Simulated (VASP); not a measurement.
## PbS2: single point with PBE

Crystal: PbS2.

```
Pb S
1.0
     0.00000    3.36521    3.36521
     3.36521    0.00000    3.36521
     3.36521    3.36521    0.00000
Pb S
1 2
Cartesian
  0.0000 0.0000 0.0000
  1.6826 1.6826 1.6826
  5.0478 5.0478 5.0478
```

| Property | Result |
| --- | --- |
| Program | VASP 6.6.1 |
| Task | single point |
| Functional | PBE |
| Potentials or basis | VASP PAW PBE potentials, release 64 (Pb_d, S) |
| Cutoff | 500 eV |
| k mesh | 6 × 6 × 6 |
| Occupations | fermi-dirac, width 0.02 eV |
| Spin | no spin polarisation |

```yaml
Pressure: 1.3 GPa
Band_gap_on_the_k_mesh: zero (bands 13 and 14 overlap by 1.29 eV)
```

Levels at points of the mesh, in eV from the Fermi level:
| k point | band 9 | band 10 | band 11 | band 12 | band 13 | band 14 | band 15 | band 16 | band 17 | band 18 |
| --- | --- | --- | --- | --- | --- | --- | --- | --- | --- | --- |
| (0.00, 0.00, 0.00) | -2.19 | -2.19 | -2.19 | -1.03 | -1.03 | -1.03 | 2.81 | 2.81 | 2.81 | 7.12 |
| (0.50, 0.00, 0.00) | -2.58 | -2.58 | -2.44 | -1.52 | -1.52 | 0.75 | 4.89 | 4.89 | 6.08 | 7.79 |
| (0.50, 0.50, 0.00) | -3.93 | -3.93 | -0.99 | 0.21 | 0.21 | 0.45 | 3.67 | 6.34 | 6.34 | 7.01 |

Wall time 10 s on 1 thread of Intel(R) Xeon(R) 6975P-C (Granite Rapids), on a shared host, peak memory 0.2 GiB.

Caveat: spin-orbit coupling is left out, which moves the levels of the heavy elements.
